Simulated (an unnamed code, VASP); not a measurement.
**HgTe: VASP beside the unnamed code**

POSCAR

```
HgTe
1.0
    0.0000000000      3.2235000000      3.3202050000
    3.2235000000      0.0000000000      3.3202050000
    3.2235000000      3.2235000000      0.0000000000
Hg Te
1 1
Direct
    0.0000000000      0.0000000000      0.0000000000
    0.7500000000      0.7500000000      0.7500000000
```

Contents of INCAR.step1:

```
SYSTEM = HgTe
PREC     = Accurate       ! precision mode
ENCUT    = 520            ! plane-wave cutoff, eV
ISMEAR   = 0              ! smearing method
SIGMA    = 0.15           ! smearing width, eV
LREAL    = .FALSE.        ! projectors in reciprocal space
LASPH    = .TRUE.         ! aspherical terms in the spheres
NELM     = 60             ! most SCF steps
NBANDS   = 16             ! bands
GGA      = PE             ! functional
ALGO     = Normal         ! electronic algorithm
EDIFF    = 1E-4           ! SCF threshold, eV
LWAVE    = .TRUE.         ! write WAVECAR
LCHARG   = .FALSE.        ! write CHGCAR
```

Contents of INCAR.step2:

```
SYSTEM = HgTe
PREC     = Accurate       ! precision mode
ENCUT    = 520            ! plane-wave cutoff, eV
EDIFF    = 1E-6           ! SCF threshold, eV
ISMEAR   = 0              ! smearing method
SIGMA    = 0.15           ! smearing width, eV
LREAL    = .FALSE.        ! projectors in reciprocal space
LASPH    = .TRUE.         ! aspherical terms in the spheres
NELM     = 60             ! most SCF steps
ALGO     = Normal         ! electronic algorithm
ISIF     = 2              ! what is computed and relaxed
LWAVE    = .FALSE.        ! write WAVECAR
LCHARG   = .FALSE.        ! write CHGCAR
METAGGA  = R2SCAN         ! meta-GGA
LMIXTAU  = .TRUE.       
NBANDS   = 16             ! bands
ISTART   = 1
```

Contents of KPOINTS:

```
Automatic mesh
0
G
  14 14 14
  0 0 0
```

Input for the unnamed code:

```yaml
crystal:
  lattice:
    - [0.0, 3.2235, 3.320205]
    - [3.2235, 0.0, 3.320205]
    - [3.2235, 3.2235, 0.0]
  atoms:
    - { symbol: Hg, position: [0.0, 0.0, 0.0] }
    - { symbol: Te, position: [0.75, 0.75, 0.75] }
basis:
  ecutwfc: 500
kpoints:
  mp_grid: { grid: [14, 14, 14] }
hamiltonian:
  xc: r2scan
scf:
  occupations: { method: gaussian, width: 0.15 }
output:
  forces: true
  stress: true
  eigenvalues: true
```

Change from the starting cell: strain +0.000 along x and y, +0.030 along z, atoms carried along.

Alike in both runs: task single point; functional r2SCAN; k mesh 14 × 14 × 14; occupations gaussian, width 0.15 eV; no spin polarisation.

|  | VASP | unnamed code |
| --- | --- | --- |
| version | VASP 6.6.1 | unnamed code |
| potentials or method | VASP PAW PBE potentials, release 64 (Hg, Te) | scalar-relativistic, plane waves, PAW |
| plane-wave cutoff (eV) | 520 | 500 |
| valence electrons in the cell | 18 | 36 |

The unnamed code gave:

| Property | Result |
| --- | --- |
| gap on the k mesh at the Fermi level (eV) | none |
| pressure (GPa) | 1.2 |
| traceless stress, the component that is largest in VASP (GPa) | -0.31 |

Q: Estimate VASP's values.

A: gap on the k mesh at the Fermi level (eV): none; pressure (GPa): 1.3; traceless stress, the component that is largest in VASP (GPa): -0.31.

VASP's potentials were made for PBE, not for r2SCAN. A gap of «none» marks a metal or a gap that the smearing closes. With one functional, cell and mesh, what is left measures potentials, basis and numerics. VASP's potentials hold 18 valence electrons a cell and the unnamed code's 36, so a difference there can come from the potentials and not from the codes.

Neither program's run includes spin-orbit coupling.

How long it took:

- unnamed code: 65 s of wall time on 1 thread of an Intel Xeon at 2.7 GHz, started by `dft run input.yaml --threads 1 --pin off --max-ram 2560MiB --backend cpu --events-out ev --progress --plain --runs-dir out`.

Each run was timed once on a host shared with other jobs, which can slow it. A time includes anything else that the run computed. The unnamed code was a development build.
